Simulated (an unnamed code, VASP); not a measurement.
Two plane-wave programs on TiH5

```
CELL_PARAMETERS angstrom
3.10000 0.00000 0.00000
0.00000 3.10000 0.00000
0.00000 0.00000 10.50000
ATOMIC_POSITIONS crystal
Ti 0.50000 0.00000 0.10500
Ti 0.00000 0.50000 0.89500
H 0.50000 0.50000 0.20500
H 0.00000 0.00000 0.20500
H 0.50000 0.50000 0.79500
H 0.00000 0.00000 0.79500
H 0.50000 0.50000 0.00000
H 0.00000 0.00000 0.00000
H 0.00000 0.50000 0.61500
H 0.00000 0.50000 0.54400
H 0.50000 0.00000 0.38500
H 0.50000 0.00000 0.45600
```

Alike in both runs: task relaxation of cell and atoms; functional PBE; k mesh 5 × 5 × 2; occupations gaussian, width 0.2 eV; no spin polarisation.

|  | VASP | unnamed code |
| --- | --- | --- |
| version | VASP 6.6.1 | unnamed code |
| potentials or method | VASP PAW PBE potentials, release 64 (Ti_sv, H_h) | scalar-relativistic, plane waves, PAW |
| plane-wave cutoff (eV) | 1230 | 420 |
| valence electrons in the cell | 34 | 34 |

|  | VASP | unnamed code | unnamed code less VASP |
| --- | --- | --- | --- |
| gap on the k mesh at the Fermi level, each at its own relaxed structure (eV) | none | none | - |
| relaxed volume (Å³/atom) | 8.41 | 9.25 | +0.837 |
| relaxed length of the cell vector where the two differ most in proportion (Å) | 10.573 | 11.779 | +1.2063 |

A gap of «none» marks a metal or a gap that the smearing closes. One of these differences is far larger than is usual between the two programs; its cause wasn't traced.

The k mesh is coarse, so the values compare programs but aren't converged.

How long it took:

|  | VASP | unnamed code |
| --- | --- | --- |
| wall time | not given | 19 s |
| run on | 1 core | 1 thread |
| processor | Intel Xeon Platinum 8259CL (Skylake/Cascade Lake) | Intel Xeon Platinum 8259CL (Skylake/Cascade Lake) |
| launch command | `mpirun -np 1 vasp_std > vasp.out` | `dft run input.yaml --threads 1 --pin off --max-ram 2560MiB --backend cpu --events-out ev --progress --plain --runs-dir out` |

Each time is that of a single run on a host shared with other jobs, which can slow it. The unnamed code's time covers its whole relaxation, of 7 steps. The unnamed code was a development build.
